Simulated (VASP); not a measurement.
## Mo: single point with r2SCAN

Crystal: Mo.

```
CELL_PARAMETERS angstrom
3.18193 0.00000 0.00000
0.00000 3.18193 0.00000
0.00000 0.00000 3.02441
ATOMIC_POSITIONS crystal
Mo 0.00000 0.00000 0.00000
Mo 0.50000 0.50000 0.50000
```

This cell differs from its parent crystal: uniaxial strain along c: -4.0 %.

```yaml
Program: VASP 6.6.1
Task: single point
Functional: r2SCAN
Potentials_or_basis: VASP PAW PBE potentials, release 64 (Mo_sv)
Cutoff: 520 eV
k_mesh: 16 × 16 × 16
Occupations: gaussian, width 0.1 eV
Spin: no spin polarisation
Dipole_correction: no
Further_INCAR_settings: ALGO = Normal; EDIFF = 1e-06; NBANDS = 21
```

```json
{
 "Pressure": "7.7 GPa",
 "Band gap on the k mesh": "zero (bands 14 and 15 overlap by 2.78 eV)"
}
```

Stress tensor (GPa, compression positive):
```
 1.88  0.00  0.00
 0.00  1.88  0.00
 0.00  0.00 19.39
```

Levels at points of the mesh, in eV from the Fermi level:
| k point | band 12 | band 13 | band 14 | band 15 | band 16 | band 17 |
| --- | --- | --- | --- | --- | --- | --- |
| (0.00, 0.00, 0.00) | -1.91 | -1.25 | -1.25 | 1.46 | 2.31 | 4.18 |
| (0.50, 0.00, 0.00) | -2.93 | -0.83 | -0.83 | -0.35 | -0.35 | 1.03 |
| (0.50, 0.50, 0.00) | -3.24 | 1.34 | 1.34 | 1.35 | 1.35 | 2.38 |
| (0.00, 0.00, 0.50) | -2.70 | -0.98 | -0.98 | -0.98 | -0.98 | 0.70 |
| (0.50, 0.00, 0.50) | -3.93 | 1.80 | 1.80 | 1.97 | 1.97 | 2.96 |
| (0.50, 0.50, 0.50) | -3.00 | -2.66 | -2.66 | 2.57 | 2.57 | 2.94 |

Run time: 5.7 min on 1 thread of AMD EPYC 9R45 96-Core Processor (Zen 5) (shared host), peak memory 0.28 GiB.

Caveat: the cell differs from its parent crystal (uniaxial strain along c: -4.0 %); the stress differs along the axes, from 2 to 19 GPa; the PAW data sets were made with another functional, which shifts forces and pressure a little.
